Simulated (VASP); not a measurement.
# CsPbBr3 (Pm-3m) in VASP: a series of runs

Aim: see how the results for CsPbBr3 move with the level of theory and the settings. Levels: PBEsol, r2SCAN. Tasks: single point.

All numbers are computed with VASP 6.6.1; they aren't measurements. Logs are shortened: lines on timing, memory, paths and dates and some standing lists are left out, and cuts for length are marked.

## 1. The cell of the first run

It takes space group Pm-3m (No. 221, cubic). The conventional cell has a = 5.882 Å, b = 5.882 Å, c = 5.882 Å, α = 90.00°, β = 90.00°, γ = 90.00°. Within 5.5 Å of Cs (site symmetry m-3m) lie 12 Br at 4.16 Å and 8 Pb at 5.09 Å. Within 3.9 Å of Pb (site symmetry m-3m) lie 6 Br at 2.94 Å. Within 3.9 Å of Br (site symmetry 4/mmm) lie 2 Pb at 2.94 Å.

## 2. Single point, PBEsol

Input file INCAR:

```
SYSTEM = CsPbBr3
  PREC = Accurate
  ENCUT = 400
  EDIFF = 1E-6
  ISMEAR = -1
  SIGMA = 0.05
  LREAL = .FALSE.
  LASPH = .TRUE.
  NELM = 120
  ALGO = Normal
  ISIF = 2
  LWAVE = .FALSE.
  LCHARG = .FALSE.
  GGA = PS
  NBANDS = 30
  GGA_COMPAT = .FALSE.
```

Input file KPOINTS:

```
regular mesh
0
G
  5 5 4
  0 0 0
```

Input file POSCAR:

```
CsPbBr3
1.0
    5.8816650000      0.0000000000      0.0000000000
    0.0000000000      5.8816650000      0.0000000000
    0.0000000000      0.0000000000      5.8816650000
Cs Pb Br
1 1 3
Direct
    0.0000000000      0.0000000000      0.0000000000
    0.5000000000      0.5000000000      0.5000000000
    0.5000000000      0.5000000000      0.0000000000
    0.0000000000      0.5000000000      0.5000000000
    0.5000000000      0.0000000000      0.5000000000
```

Potentials or basis: VASP PAW PBE potentials, release 64 (Cs_sv, Pb_d, Br).

Started as:

```sh
cat potpaw_PBE.64/Cs_sv/POTCAR potpaw_PBE.64/Pb_d/POTCAR potpaw_PBE.64/Br/POTCAR > POTCAR
mpirun -np 1 vasp_std > vasp.out
```

OUTCAR:

```text
SYSTEM = CsPbBr3
   PREC = Accurate
   ENCUT = 400
   EDIFF = 1E-6
   ISMEAR = -1
   LREAL = .FALSE.
   LASPH = .TRUE.
   NELM = 120
   ISIF = 2
   GGA = PS

 ion  position               nearest neighbor table
   1  0.000  0.000  0.000-
   2  0.500  0.500  0.500-   3 2.94   4 2.94   5 2.94   3 2.94   5 2.94   4 2.94
   3  0.500  0.500  0.000-   2 2.94   2 2.94
   4  0.000  0.500  0.500-   2 2.94   2 2.94
   5  0.500  0.000  0.500-   2 2.94   2 2.94

  LATTYP: Found a simple cubic cell.
 ALAT       =     5.8816650000

  Lattice vectors:

 A1 = (   5.8816650000,   0.0000000000,   0.0000000000)
 A2 = (   0.0000000000,   5.8816650000,   0.0000000000)
 A3 = (   0.0000000000,   0.0000000000,   5.8816650000)

Analysis of symmetry for initial positions (statically):
=====================================================================
 Subroutine PRICEL returns:
 Original cell was already a primitive cell.

 Routine SETGRP: Setting up the symmetry group for a
 simple cubic supercell.

 Subroutine GETGRP returns: Found 48 space group operations
 (whereof 48 operations were pure point group operations)
 out of a pool of 48 trial point group operations.

The static configuration has the point symmetry O_h .

Analysis of symmetry for dynamics (positions and initial velocities):
=====================================================================
 Subroutine PRICEL returns:
 Original cell was already a primitive cell.

 Routine SETGRP: Setting up the symmetry group for a
 simple cubic supercell.

 Subroutine GETGRP returns: Found 48 space group operations
 (whereof 48 operations were pure point group operations)
 out of a pool of 48 trial point group operations.

The dynamic configuration has the point symmetry O_h .

 Subroutine INISYM returns: Found 48 space group operations
 (whereof 48 operations are pure point group operations),
 and found     1 'primitive' translations

----------------------------------------------------------------------------------------

                                     Primitive cell

  volume of cell :     203.4702

  direct lattice vectors                    reciprocal lattice vectors
     5.881665000  0.000000000  0.000000000     0.170019884  0.000000000  0.000000000
     0.000000000  5.881665000  0.000000000     0.000000000  0.170019884  0.000000000
     0.000000000  0.000000000  5.881665000     0.000000000  0.000000000  0.170019884

  length of vectors
     5.881665000  5.881665000  5.881665000     0.170019884  0.170019884  0.170019884

  position of ions in fractional coordinates (direct lattice)
     0.000000000  0.000000000  0.000000000
     0.500000000  0.500000000  0.500000000
     0.500000000  0.500000000  0.000000000
     0.000000000  0.500000000  0.500000000
     0.500000000  0.000000000  0.500000000

  ion indices of the primitive-cell ions
   primitive index   ion index
                 1           1
                 2           2
                 3           3
                 4           4
                 5           5

----------------------------------------------------------------------------------------

 KPOINTS: regular mesh

Automatic generation of k-mesh.
 Grid dimensions read from file:
 generate k-points for:    5    5    4

 Generating k-lattice:

  Cartesian coordinates                     Fractional coordinates (reciprocal lattice)
     0.034003977  0.000000000  0.000000000     0.200000000  0.000000000  0.000000000
     0.000000000  0.034003977  0.000000000     0.000000000  0.200000000  0.000000000
     0.000000000  0.000000000  0.042504971     0.000000000  0.000000000  0.250000000

  Length of vectors
     0.034003977  0.034003977  0.042504971

  Shift w.r.t. Gamma in fractional coordinates (k-lattice)
     0.000000000  0.000000000  0.000000000

 -----------------------------------------------------------------------------
|                                                                             |
|           W    W    AA    RRRRR   N    N  II  N    N   GGGG   !!!           |
|           W    W   A  A   R    R  NN   N  II  NN   N  G    G  !!!           |
|           W    W  A    A  R    R  N N  N  II  N N  N  G       !!!           |
|           W WW W  AAAAAA  RRRRR   N  N N  II  N  N N  G  GGG   !            |
|           WW  WW  A    A  R   R   N   NN  II  N   NN  G    G                |
|           W    W  A    A  R    R  N    N  II  N    N   GGGG   !!!           |
|                                                                             |
|     Your reciprocal lattice and k-lattice belong to different lattice       |
|     classes:                                                                |
|                                                                             |
|        The reciprocal lattice is simple cubic,                              |
|        whereas your k-lattice is simple tetragonal.                         |
|                                                                             |
|     Results are often still useful ...                                      |
|                                                                             |
 -----------------------------------------------------------------------------

 WARNING: IBZKPT: internal override: KBLOWUP is changed to .FALSE.
      ... skipping the blow-up phase ...

 Subroutine IBZKPT returns following result:
 ===========================================

 Found     18 irreducible k-points:

 Following reciprocal coordinates:
            Coordinates               Weight
  0.000000  0.000000  0.000000      1.000000
  0.200000  0.000000  0.000000      4.000000
  0.400000  0.000000  0.000000      4.000000
  0.200000  0.200000  0.000000      4.000000
  0.400000  0.200000  0.000000      8.000000
  0.400000  0.400000  0.000000      4.000000
[... 10 lines left out ...]
  0.400000  0.200000  0.500000      8.000000
  0.400000  0.400000  0.500000      4.000000
   k-points           NKPTS =     18   k-points in BZ     NKDIM =     18   number of bands    NBANDS=     30
   number of dos      NEDOS =    301   number of ions     NIONS =      5
   total plane-waves  NPLWV =  64000
   dimension x,y,z NGX =    40 NGY =   40 NGZ =   40
   dimension x,y,z NGXF=    80 NGYF=   80 NGZF=   80
   ions per type =               1   1   3
   NGX,Y,Z   is equivalent  to a cutoff of  11.31, 11.31, 11.31 a.u.
   NGXF,Y,Z  is equivalent  to a cutoff of  22.61, 22.61, 22.61 a.u.
 SYSTEM =  CsPbBr3
   PREC   = accura    normal or accurate (medium, high low for compatibility)
   ISTART =      0    job   : 0-new  1-cont  2-samecut
   ICHARG =      2    charge: 1-file 2-atom 10-const
   ISPIN  =      1    spin polarized calculation?
   LNONCOLLINEAR =      F non collinear calculations
   LSORBIT =      F    spin-orbit coupling
   LASPH  =      T    aspherical Exc in radial PAW
   ENCUT  =  400.0 eV  29.40 Ry    5.42 a.u.   9.59  9.59  9.59*2*pi/ulx,y,z
   NELM   =    120;   NELMIN=  2; NELMDL= -5     # of ELM steps
   EDIFF  = 0.1E-05   stopping-criterion for ELM
   LREAL  =      F    real-space projection
   EDIFFG = 0.1E-04   stopping-criterion for IOM
   NSW    =      0    number of steps for IOM
   IBRION =     -1    ionic relax: 0-MD 1-quasi-New 2-CG
   NFREE  =      0    steps in history (QN), initial steepest desc. (CG)
   ISIF   =      2    stress and relaxation
   ISYM   =      2    0-nonsym 1-usesym 2-fastsym
   POTIM  = 0.5000    time-step for ionic-motion
   TEBEG  =    0.0;   TEEND  =   0.0 temperature during run
   PSTRESS=    0.0 pullay stress
   NELECT =      44.0000    total number of electrons
   NUPDOWN=      -1.0000    fix difference up-down
   EMIN   =  10.00;   EMAX   =-10.00  energy-range for DOS
   EFERMI =   0.00;   METHOD = LEGACY
   ISMEAR =    -1;   SIGMA  =   0.05  broadening in eV -4-tet -1-fermi 0-gaus
   EFERMI_NEDOS =   21; number of points for ismear=-14 and -15
   IALGO  =     38    algorithm
   IMIX   =      4    mixing-type and parameters
     AMIX     =   0.40;   BMIX     =  1.00
     AMIX_MAG =   1.60;   BMIX_MAG =  1.00
  volume/ion in A,a.u.               =      40.69       274.62
  Fermi-wavevector in a.u.,A,eV,Ry     =   0.982635  1.856910 13.137391  0.965571
  Thomas-Fermi vector in A             =   2.113732
   LORBIT       =      0    0 simple, 1 ext, 2 COOP (PROOUT), +10 PAW based schemes
   GGA     = PS    functional components
   LHFCALC =     F    Hartree Fock is set to
   AEXX    =    0.0000 exact exchange contribution
   IVDW    =     0    specifies the selected vdW correction
   LEPSILON=     F    determine dielectric tensor
   LRPA    =     F    only Hartree local field effects (RPA)
 non-spin polarized calculation
  energy-cutoff  :      400.00
  volume of cell :      203.47
 maximum number of plane-waves:      3743
 NGX is ok and might be reduce to    40

 number of electron      44.0000014 magnetization

 Free energy of the ion-electron system (eV)
  ---------------------------------------------------
  ext. energy  EPLUGINS =         0.00000000
  ---------------------------------------------------
  free energy    TOTEN  =       -16.80464184 eV

  energy without entropy =      -16.80464184  energy(sigma->0) =      -16.80464184

 E-fermi :   1.6873     XC(G=0):  -7.7919

 val. band max:        0.7019880717   @ k =   0.4000   0.4000   0.5000
 cond. band min:       2.7001676777   @ k =   0.4000   0.4000   0.5000
 fundamental gap:      1.9981796060
 Fermi energy:         1.6872744558

 k-point     1 :       0.0000    0.0000    0.0000
  band No.  band energies     occupation
      1     -20.2887      2.00000
      2     -15.6600      2.00000
      3     -15.6600      2.00000
      4     -15.4938      2.00000
      5     -15.4938      2.00000
      6     -15.4938      2.00000
[... 22 lines left out ...]
     29       7.0740      0.00000
     30       7.0740      0.00000

 k-point     2 :       0.2000    0.0000    0.0000
  band No.  band energies     occupation
      1     -20.2883      2.00000
      2     -15.6600      2.00000
      3     -15.6379      2.00000
      4     -15.4941      2.00000
      5     -15.4941      2.00000
      6     -15.4938      2.00000
[... 22 lines left out ...]
     29       6.1455      0.00000
     30       7.0281      0.00000

 k-point     3 :       0.4000    0.0000    0.0000
  band No.  band energies     occupation
      1     -20.2877      2.00000
      2     -15.6599      2.00000
      3     -15.6012      2.00000
      4     -15.4947      2.00000
      5     -15.4947      2.00000
      6     -15.4938      2.00000
[... 22 lines left out ...]
     29       6.4066      0.00000
     30       7.4120      0.00000

 k-point     4 :       0.2000    0.2000    0.0000
  band No.  band energies     occupation
      1     -20.2880      2.00000
      2     -15.6491      2.00000
      3     -15.6261      2.00000
      4     -15.4945      2.00000
      5     -15.4941      2.00000
      6     -15.4941      2.00000
[... 22 lines left out ...]
     29       6.3347      0.00000
     30       6.7961      0.00000

 k-point     5 :       0.4000    0.2000    0.0000
  band No.  band energies     occupation
      1     -20.2874      2.00000
      2     -15.6455      2.00000
      3     -15.5920      2.00000
      4     -15.4950      2.00000
      5     -15.4947      2.00000
      6     -15.4941      2.00000
[... 22 lines left out ...]
     29       6.6542      0.00000
     30       7.1366      0.00000
[... 328 lines left out ...]
     29       7.1246      0.00000
     30       7.3055      0.00000

 k-point    16 :       0.2000    0.2000    0.5000
  band No.  band energies     occupation
      1     -20.2870      2.00000
      2     -15.6260      2.00000
      3     -15.5809      2.00000
      4     -15.4951      2.00000
      5     -15.4951      2.00000
      6     -15.4945      2.00000
[... 22 lines left out ...]
     29       7.0234      0.00000
     30       7.1008      0.00000

 k-point    17 :       0.4000    0.2000    0.5000
  band No.  band energies     occupation
      1     -20.2865      2.00000
      2     -15.6061      2.00000
      3     -15.5605      2.00000
      4     -15.4957      2.00000
      5     -15.4951      2.00000
      6     -15.4950      2.00000
[... 22 lines left out ...]
     29       6.7244      0.00000
     30       6.9484      0.00000

 k-point    18 :       0.4000    0.4000    0.5000
  band No.  band energies     occupation
      1     -20.2861      2.00000
      2     -15.5661      2.00000
      3     -15.5589      2.00000
      4     -15.4957      2.00000
      5     -15.4957      2.00000
      6     -15.4956      2.00000
[... 22 lines left out ...]
     29       6.3972      0.00000
     30       7.3798      0.00000

------------------------ aborting loop because EDIFF is reached ----------------------------------------

  FORCE on cell =-STRESS in cart. coord.  units (eV):
  Direction    XX          YY          ZZ          XY          YZ          ZX
  --------------------------------------------------------------------------------------
  -------------------------------------------------------------------------------------
  Total       -0.1787553     -0.1787553     -0.1787553     -0.0000000     -0.0000000      0.0000000
  in kB       -1.4075659     -1.4075659     -1.4075659     -0.0000000     -0.0000000      0.0000000
  external PRESSURE =      -1.4075659 kB  Pullay stress =       0.0000000 kB

 VOLUME and BASIS-vectors are now :
 -----------------------------------------------------------------------------
  energy-cutoff  :      400.00
  volume of cell :      203.47
      direct lattice vectors                 reciprocal lattice vectors
     5.881665000  0.000000000  0.000000000     0.170019884  0.000000000  0.000000000
     0.000000000  5.881665000  0.000000000     0.000000000  0.170019884  0.000000000
     0.000000000  0.000000000  5.881665000     0.000000000  0.000000000  0.170019884

 POSITION                                       TOTAL-FORCE (eV/Angst)
 -----------------------------------------------------------------------------------
      0.00000      0.00000      0.00000         0.000000      0.000000      0.000000
      2.94083      2.94083      2.94083         0.000000      0.000000      0.000000
      2.94083      2.94083      0.00000         0.000000      0.000000      0.000000
      0.00000      2.94083      2.94083         0.000000      0.000000      0.000000
      2.94083      0.00000      2.94083         0.000000      0.000000      0.000000
 -----------------------------------------------------------------------------------
    total drift:                               -0.000000      0.000000     -0.000000

  FREE ENERGIE OF THE ION-ELECTRON SYSTEM (eV)
  ---------------------------------------------------
  free  energy   TOTEN  =       -16.8046418408 eV

  energy  without entropy=      -16.8046418405  energy(sigma->0) =      -16.80464184
```

It used 74 s of CPU time on 1 thread of Intel Xeon 8481C, on a shared host.

Results:

```
Free energy            : -16.8046 eV
Pressure               : -0.1 GPa
Band gap on the k mesh : 2.00 eV
```

Caveat: the PAW data sets were made with another functional, which shifts forces and pressure a little; spin-orbit coupling is left out, which moves the levels of the heavy elements.

## 3. Single point, PBEsol

Input file INCAR:

```
ALGO = Normal ; EDIFF = 1E-6
ENCUT = 400 ; GGA = PS
GGA_COMPAT = F ; ISIF = 2
ISMEAR = -1 ; LASPH = T
LCHARG = F ; LREAL = F
LWAVE = F ; NBANDS = 30
NELM = 120 ; PREC = Accurate
SIGMA = 0.05
```

Input file KPOINTS:

```
k-points
0
Gamma
  5 5 4
```

POSCAR is that of step 2.

Potentials or basis: VASP PAW PBE potentials, release 64 (Cs_sv, Pb_d, Br).

Started as:

```sh
cat potpaw_PBE.64/Cs_sv/POTCAR potpaw_PBE.64/Pb_d/POTCAR potpaw_PBE.64/Br/POTCAR > POTCAR
mpirun -np 1 vasp_std > vasp.out
```

Wall time 2.1 min (1 thread of Intel Xeon 8481C, shared host); peak memory 0.27 GiB.

Results (log left out):

* Free energy: -16.8046 eV
* Pressure: -0.1 GPa
* Band gap on the k mesh: 2.00 eV

Levels at points of the mesh, in eV from the valence-band top:
```
           k point  band 19  band 20  band 21  band 22  band 23  band 24  band 25  band 26
(0.00, 0.00, 0.00)    -1.70    -1.58    -1.58    -1.58     3.34     4.49     4.49     5.23
(0.00, 0.00, 0.50)    -1.83    -1.69    -1.69    -0.99     2.94     4.82     5.39     5.52
```

Caveat: the PAW data sets were made with another functional, which shifts forces and pressure a little; spin-orbit coupling is left out, which moves the levels of the heavy elements.

## 4. Single point, r2SCAN

POSCAR is that of step 3.

Input file INCAR.step1:

```
SYSTEM = CsPbBr3
  ALGO = Normal
  EDIFF = 1E-5
  ENCUT = 440
  GGA = PE
  GGA_COMPAT = .False.
  ISMEAR = -1
  ISYM = 0
  LASPH = .True.
  LCHARG = .False.
  LREAL = .False.
  LWAVE = .True.
  NBANDS = 30
  NELM = 120
  PREC = Accurate
  SIGMA = 0.05
```

Input file INCAR.step2:

```
SYSTEM = CsPbBr3
  ALGO = Normal
  EDIFF = 1E-6
  ENCUT = 440
  GGA_COMPAT = .False.
  ISIF = 2
  ISMEAR = -1
  ISTART = 1
  ISYM = 0
  LASPH = .True.
  LCHARG = .True.
  LELF = .True.
  LMIXTAU = .True.
  LREAL = .False.
  LVHAR = .True.
  LWAVE = .False.
  METAGGA = R2SCAN
  NBANDS = 30
  NELM = 120
  PREC = Accurate
  SIGMA = 0.05
```

Input file KPOINTS:

```
k-points
0
Gamma
  4 4 2
  0 0 0
```

Started as:

```sh
cat potpaw_PBE.64/Cs_sv/POTCAR potpaw_PBE.64/Pb_d/POTCAR potpaw_PBE.64/Br/POTCAR > POTCAR
cp INCAR.step1 INCAR
mpirun -np 1 vasp_std > vasp.out
cp INCAR.step2 INCAR
mpirun -np 1 vasp_std > vasp.out
```

Wall time 4.2 min (1 thread of Intel Xeon 8481C, shared host); peak memory 0.31 GiB.

The run converged, but its numbers aren't listed here, since they failed a check.

Caveat: the k points lie up to 0.53 Å⁻¹ apart; the PAW data sets were made with another functional, which shifts forces and pressure a little; spin-orbit coupling is left out, which moves the levels of the heavy elements.
